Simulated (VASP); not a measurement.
# BiN in VASP: notebook

The runs below take BiN through single point, relaxation of cell and atoms, with PBE.

Program: VASP 6.6.1. These are calculated values, not measurements. Logs are shortened: lines on timing, memory, paths and dates and some standing lists are left out, and cuts for length are marked.

## (1) The cell of the first run

The structure is monoclinic, space group C2/m (No. 12). The conventional cell has a = 6.349 Å, b = 3.623 Å, c = 6.260 Å, α = 90.00°, β = 109.64°, γ = 90.00°. Within 3.4 Å of Bi (site symmetry m) lie 6 N at 2.56 to 2.58 Å. N (site symmetry 2/m) has 6 Bi at 2.56 to 2.58 Å within 3.4 Å. Within 3.4 Å of N (site symmetry 2/m) lie 6 Bi at 2.57 Å.

The cell was generated, and may not be a known phase.

## (2) Single point, PBE

The input, INCAR:

```
SYSTEM = BiN
PREC = Accurate
ENCUT = 600
EDIFF = 1E-6
ISMEAR = 0
SIGMA = 0.15
LREAL = .False.
LASPH = .True.
NELM = 120
ALGO = Normal
ISIF = 2
LWAVE = .False.
LCHARG = .False.
GGA = PE
NBANDS = 28
GGA_COMPAT = .False.
```

The input, KPOINTS:

```
Automatic mesh
0
Gamma
  4 4 3
  0 0 0
```

The input, POSCAR:

```
BiN
1.0
    3.1657410306     -1.8113856301     -0.2389754210
    3.1657410306      1.8113856301     -0.2389754210
   -1.6546867311      0.0000000000      6.0371674857
Bi N
2 2
Direct
    0.2495205086      0.2495205086      0.7501876081
    0.7504794914      0.7504794914      0.2498123919
    0.5000000000      0.5000000000      0.5000000000
    0.0000000000      0.0000000000      0.0000000000
```

Potentials or basis: VASP PAW PBE potentials, release 64 (Bi_d, N).

The run is started by

```
cat potpaw_PBE.64/Bi_d/POTCAR potpaw_PBE.64/N/POTCAR > POTCAR
mpirun -np 1 vasp_std > vasp.out
```

OUTCAR:

```text
SYSTEM = BiN
   PREC = Accurate
   ENCUT = 600
   EDIFF = 1E-6
   ISMEAR = 0
   LREAL = .False.
   LASPH = .True.
   NELM = 120
   ISIF = 2
   GGA = PE

 ion  position               nearest neighbor table
   1  0.250  0.250  0.750-   3 2.56   3 2.56   4 2.57   4 2.57   4 2.57   3 2.58   2 3.61   2 3.61
                             2 3.62   2 3.62   2 3.63   2 3.63
   2  0.750  0.750  0.250-   3 2.56   3 2.56   4 2.57   4 2.57   4 2.57   3 2.58   1 3.61   1 3.61
                             1 3.62   1 3.62   1 3.63   1 3.63
   3  0.500  0.500  0.500-   1 2.56   1 2.56   2 2.56   2 2.56   1 2.58   2 2.58
   4  0.000  0.000  0.000-   2 2.57   2 2.57   1 2.57   1 2.57   1 2.57   2 2.57

  LATTYP: Found a base centered monoclinic cell.
 ALAT       =     6.3494962083
 B/A-ratio  =     0.5705604258
 C/A-ratio  =     0.9858770570
 COS(beta)  =    -0.3361809127

  Lattice vectors:

 A1 = (   3.1657410306,  -1.8113856301,  -0.2389754210)
 A2 = (   3.1657410306,   1.8113856301,  -0.2389754210)
 A3 = (  -1.6546867311,   0.0000000000,   6.0371674857)

Analysis of symmetry for initial positions (statically):
=====================================================================
 Subroutine PRICEL returns:
 Original cell was already a primitive cell.

 Routine SETGRP: Setting up the symmetry group for a
 base centered monoclinic supercell.

 Subroutine GETGRP returns: Found  4 space group operations
 (whereof  4 operations were pure point group operations)
 out of a pool of  4 trial point group operations.

The static configuration has the point symmetry C_2h.

Analysis of symmetry for dynamics (positions and initial velocities):
=====================================================================
 Subroutine PRICEL returns:
 Original cell was already a primitive cell.

 Routine SETGRP: Setting up the symmetry group for a
 base centered monoclinic supercell.

 Subroutine GETGRP returns: Found  4 space group operations
 (whereof  4 operations were pure point group operations)
 out of a pool of  4 trial point group operations.

The dynamic configuration has the point symmetry C_2h.

 Subroutine INISYM returns: Found  4 space group operations
 (whereof  4 operations are pure point group operations),
 and found     1 'primitive' translations

----------------------------------------------------------------------------------------

                                     Primitive cell

  volume of cell :      67.8062

  direct lattice vectors                    reciprocal lattice vectors
     3.165741031 -1.811385630 -0.238975421     0.161277740 -0.276031780  0.044203534
     3.165741031  1.811385630 -0.238975421     0.161277740  0.276031780  0.044203534
    -1.654686731  0.000000000  6.037167486     0.012768046  0.000000000  0.169140101

  length of vectors
     3.655152996  3.655152996  6.259822636     0.322735194  0.322735194  0.169621333

  position of ions in fractional coordinates (direct lattice)
     0.249520509  0.249520509  0.750187608
     0.750479491  0.750479491  0.249812392
     0.500000000  0.500000000  0.500000000
     0.000000000  0.000000000  0.000000000

  ion indices of the primitive-cell ions
   primitive index   ion index
                 1           1
                 2           2
                 3           3
                 4           4

----------------------------------------------------------------------------------------

 KPOINTS: Automatic mesh

Automatic generation of k-mesh.
 Grid dimensions read from file:
 generate k-points for:    4    4    3

 Generating k-lattice:

  Cartesian coordinates                     Fractional coordinates (reciprocal lattice)
     0.040319435 -0.069007945  0.011050883     0.250000000 -0.000000000  0.000000000
     0.040319435  0.069007945  0.011050883    -0.000000000  0.250000000  0.000000000
     0.004256015  0.000000000  0.056380034     0.000000000  0.000000000  0.333333333

  Length of vectors
     0.080683798  0.080683798  0.056540444

  Shift w.r.t. Gamma in fractional coordinates (k-lattice)
     0.000000000  0.000000000  0.000000000

 Subroutine IBZKPT returns following result:
 ===========================================

 Found     17 irreducible k-points:

 Following reciprocal coordinates:
            Coordinates               Weight
  0.000000  0.000000  0.000000      1.000000
  0.250000 -0.000000  0.000000      4.000000
  0.500000 -0.000000  0.000000      2.000000
  0.250000  0.250000  0.000000      2.000000
  0.500000  0.250000  0.000000      4.000000
 -0.250000  0.250000  0.000000      2.000000
[... 9 lines left out ...]
 -0.250000  0.500000  0.333333      4.000000
 -0.250000 -0.250000  0.333333      2.000000
   k-points           NKPTS =     17   k-points in BZ     NKDIM =     17   number of bands    NBANDS=     28
   number of dos      NEDOS =    301   number of ions     NIONS =      4
   total plane-waves  NPLWV =  45000
   dimension x,y,z NGX =    30 NGY =   30 NGZ =   50
   dimension x,y,z NGXF=    60 NGYF=   60 NGZF=  100
   ions per type =               2   2
   NGX,Y,Z   is equivalent  to a cutoff of  13.64, 13.64, 13.28 a.u.
   NGXF,Y,Z  is equivalent  to a cutoff of  27.29, 27.29, 26.56 a.u.
 SYSTEM =  BiN
   PREC   = accura    normal or accurate (medium, high low for compatibility)
   ISTART =      0    job   : 0-new  1-cont  2-samecut
   ICHARG =      2    charge: 1-file 2-atom 10-const
   ISPIN  =      1    spin polarized calculation?
   LNONCOLLINEAR =      F non collinear calculations
   LSORBIT =      F    spin-orbit coupling
   LASPH  =      T    aspherical Exc in radial PAW
   ENCUT  =  600.0 eV  44.10 Ry    6.64 a.u.   7.30  7.30 12.50*2*pi/ulx,y,z
   NELM   =    120;   NELMIN=  2; NELMDL= -5     # of ELM steps
   EDIFF  = 0.1E-05   stopping-criterion for ELM
   LREAL  =      F    real-space projection
   EDIFFG = 0.1E-04   stopping-criterion for IOM
   NSW    =      0    number of steps for IOM
   IBRION =     -1    ionic relax: 0-MD 1-quasi-New 2-CG
   NFREE  =      0    steps in history (QN), initial steepest desc. (CG)
   ISIF   =      2    stress and relaxation
   ISYM   =      2    0-nonsym 1-usesym 2-fastsym
   POTIM  = 0.5000    time-step for ionic-motion
   TEBEG  =    0.0;   TEEND  =   0.0 temperature during run
   PSTRESS=    0.0 pullay stress
   NELECT =      40.0000    total number of electrons
   NUPDOWN=      -1.0000    fix difference up-down
   EMIN   =  10.00;   EMAX   =-10.00  energy-range for DOS
   EFERMI =   0.00;   METHOD = LEGACY
   ISMEAR =     0;   SIGMA  =   0.15  broadening in eV -4-tet -1-fermi 0-gaus
   EFERMI_NEDOS =   21; number of points for ismear=-14 and -15
   IALGO  =     38    algorithm
   IMIX   =      4    mixing-type and parameters
     AMIX     =   0.40;   BMIX     =  1.00
     AMIX_MAG =   1.60;   BMIX_MAG =  1.00
  volume/ion in A,a.u.               =      16.95       114.39
  Fermi-wavevector in a.u.,A,eV,Ry     =   1.373003  2.594600 25.648862  1.885138
  Thomas-Fermi vector in A             =   2.498559
   LORBIT       =      0    0 simple, 1 ext, 2 COOP (PROOUT), +10 PAW based schemes
   GGA     = PE    functional components
   LHFCALC =     F    Hartree Fock is set to
   AEXX    =    0.0000 exact exchange contribution
   IVDW    =     0    specifies the selected vdW correction
   LEPSILON=     F    determine dielectric tensor
   LRPA    =     F    only Hartree local field effects (RPA)
 non-spin polarized calculation
 Gauss-broadening in eV      SIGMA  =   0.15
  energy-cutoff  :      600.00
  volume of cell :       67.81
 maximum number of plane-waves:      2279
 NGX is ok and might be reduce to    30
   NGX = 15   NGY = 15   NGZ = 25

 number of electron      40.0000004 magnetization

 Free energy of the ion-electron system (eV)
  ---------------------------------------------------
  ext. energy  EPLUGINS =         0.00000000
  ---------------------------------------------------
  free energy    TOTEN  =       -21.51313801 eV

  energy without entropy =      -21.50986408  energy(sigma->0) =      -21.51150105

 E-fermi :   8.8351     XC(G=0): -11.2544

 val. band max:        8.6959083831   @ k =   0.2500   0.2500   0.3333
 cond. band min:       9.0119731997   @ k =   0.5000  -0.0000   0.3333
 fundamental gap:      0.3160648166
 Fermi energy:         8.8351435767

 k-point     1 :       0.0000    0.0000    0.0000
  band No.  band energies     occupation
      1     -14.3304      2.00000
      2     -14.3245      2.00000
      3     -14.3239      2.00000
      4     -14.3162      2.00000
      5     -14.3141      2.00000
      6     -14.3102      2.00000
[... 20 lines left out ...]
     27      17.7813      0.00000
     28      17.7988      0.00000

 k-point     2 :       0.2500   -0.0000    0.0000
  band No.  band energies     occupation
      1     -14.3419      2.00000
      2     -14.3335      2.00000
      3     -14.2930      2.00000
      4     -14.2865      2.00000
      5     -14.2754      2.00000
      6     -14.2672      2.00000
[... 20 lines left out ...]
     27      16.2369      0.00000
     28      18.6567      0.00000

 k-point     3 :       0.5000   -0.0000    0.0000
  band No.  band energies     occupation
      1     -14.3517      2.00000
      2     -14.3513      2.00000
      3     -14.3075      2.00000
      4     -14.3069      2.00000
      5     -14.2523      2.00000
      6     -14.2518      2.00000
[... 20 lines left out ...]
     27      16.8622      0.00000
     28      16.8758      0.00000

 k-point     4 :       0.2500    0.2500    0.0000
  band No.  band energies     occupation
      1     -14.3566      2.00000
      2     -14.3244      2.00000
      3     -14.3077      2.00000
      4     -14.3048      2.00000
      5     -14.3010      2.00000
      6     -14.2596      2.00000
[... 361 lines left out ...]
     27      15.6769      0.00000
     28      17.9999      0.00000

 k-point    16 :      -0.2500    0.5000    0.3333
  band No.  band energies     occupation
      1     -14.3430      2.00000
      2     -14.3175      2.00000
      3     -14.3026      2.00000
      4     -14.3006      2.00000
      5     -14.2785      2.00000
      6     -14.2619      2.00000
[... 20 lines left out ...]
     27      18.5623      0.00000
     28      19.2588      0.00000

 k-point    17 :      -0.2500   -0.2500    0.3333
  band No.  band energies     occupation
      1     -14.3428      2.00000
      2     -14.3395      2.00000
      3     -14.2863      2.00000
      4     -14.2818      2.00000
      5     -14.2766      2.00000
      6     -14.2700      2.00000
[... 20 lines left out ...]
     27      15.6922      0.00000
     28      19.2385      0.00000

------------------------ aborting loop because EDIFF is reached ----------------------------------------

  FORCE on cell =-STRESS in cart. coord.  units (eV):
  Direction    XX          YY          ZZ          XY          YZ          ZX
  --------------------------------------------------------------------------------------
  -------------------------------------------------------------------------------------
  Total       -0.1726868      0.0110871      0.0190354      0.0000000      0.0000000     -0.0183833
  in kB       -4.0803742      0.2619749      0.4497819      0.0000000      0.0000000     -0.4343737
  external PRESSURE =      -1.1228725 kB  Pullay stress =       0.0000000 kB

 VOLUME and BASIS-vectors are now :
 -----------------------------------------------------------------------------
  energy-cutoff  :      600.00
  volume of cell :       67.81
      direct lattice vectors                 reciprocal lattice vectors
     3.165741031 -1.811385630 -0.238975421     0.161277740 -0.276031780  0.044203534
     3.165741031  1.811385630 -0.238975421     0.161277740  0.276031780  0.044203534
    -1.654686731  0.000000000  6.037167486     0.012768046  0.000000000  0.169140101

 POSITION                                       TOTAL-FORCE (eV/Angst)
 -----------------------------------------------------------------------------------
      0.33851      0.00000      4.40975         0.008086      0.000000     -0.021810
      4.33829      0.00000      1.14947        -0.008086      0.000000      0.021810
      2.33840      0.00000      2.77961         0.000000      0.000000      0.000000
      0.00000      0.00000      0.00000        -0.000000      0.000000      0.000000
 -----------------------------------------------------------------------------------
    total drift:                                0.000000     -0.000000     -0.000000

  FREE ENERGIE OF THE ION-ELECTRON SYSTEM (eV)
  ---------------------------------------------------
  free  energy   TOTEN  =       -21.5131380136 eV

  energy  without entropy=      -21.5098640768  energy(sigma->0) =      -21.51150105
```

It took 62 s on 1 thread of Intel Xeon (Emerald Rapids), shared host; peak memory 0.21 GiB.

Results:

```
Free energy            : -21.5131 eV
Pressure               : -0.1 GPa
Largest force          : 0.023 eV/Å
Band gap on the k mesh : 0.32 eV
```

Forces on the atoms (eV/Å):
```
Bi   0.008  0.000 -0.022
Bi  -0.008  0.000  0.022
N    0.000  0.000  0.000
N    0.000  0.000  0.000
```

Caveat: the k points lie up to 0.51 Å⁻¹ apart; spin-orbit coupling is left out, which moves the levels of the heavy elements. A k mesh can miss the band edges.

## (3) Single point, PBE

The input, INCAR:

```
ALGO = Normal ; EDIFF = 1E-6
ENCUT = 600 ; GGA = PE
GGA_COMPAT = F ; ISIF = 2
ISMEAR = 0 ; LASPH = T
LCHARG = F ; LREAL = F
LWAVE = F ; NBANDS = 17
NELM = 120 ; PREC = Accurate
SIGMA = 0.01
```

The input, KPOINTS:

```
k-points
0
Gamma
  12 12 12
```

The input, POSCAR:

```
BiN
1.0
    0.0000000000      2.5726959020      2.5726959020
    2.5726959020      0.0000000000      2.5726959020
    2.5726959020      2.5726959020      0.0000000000
Bi N
1 1
Direct
    0.5000000000      0.5000000000      0.5000000000
    0.0000000000      0.0000000000      0.0000000000
```

Potentials or basis: VASP PAW PBE potentials, release 64 (Bi_d, N).

The run is started by

```
cat potpaw_PBE.64/Bi_d/POTCAR potpaw_PBE.64/N/POTCAR > POTCAR
mpirun -np 1 vasp_std > vasp.out
```

Wall time 63 s (1 thread of Intel Xeon 8481C, shared host); peak memory 0.2 GiB.

It converged, with:

| Quantity | Value |
| --- | --- |
| Free energy | -10.6914 eV |
| Pressure | 0.0 GPa |
| Band gap on the k mesh | 0.17 eV (least direct gap 0.27 eV) |

Levels at points of the mesh, in eV from the valence-band top:
```csv
k point,band 6,band 7,band 8,band 9,band 10,band 11,band 12,band 13,band 14,band 15
"(0.00, 0.00, 0.00)",-16.25,-7.27,-2.07,-2.07,-2.07,6.25,6.25,6.25,9.08,9.53
"(0.50, 0.00, 0.00)",-13.70,-11.40,-1.49,-1.49,-0.83,0.71,2.57,2.57,9.09,13.40
"(0.50, 0.50, 0.00)",-13.21,-8.88,-6.62,-3.88,-3.88,4.73,4.92,5.88,5.88,14.61
```

Caveat: spin-orbit coupling is left out, which moves the levels of the heavy elements. A k mesh can miss the band edges.

[end of part 1 of 2]
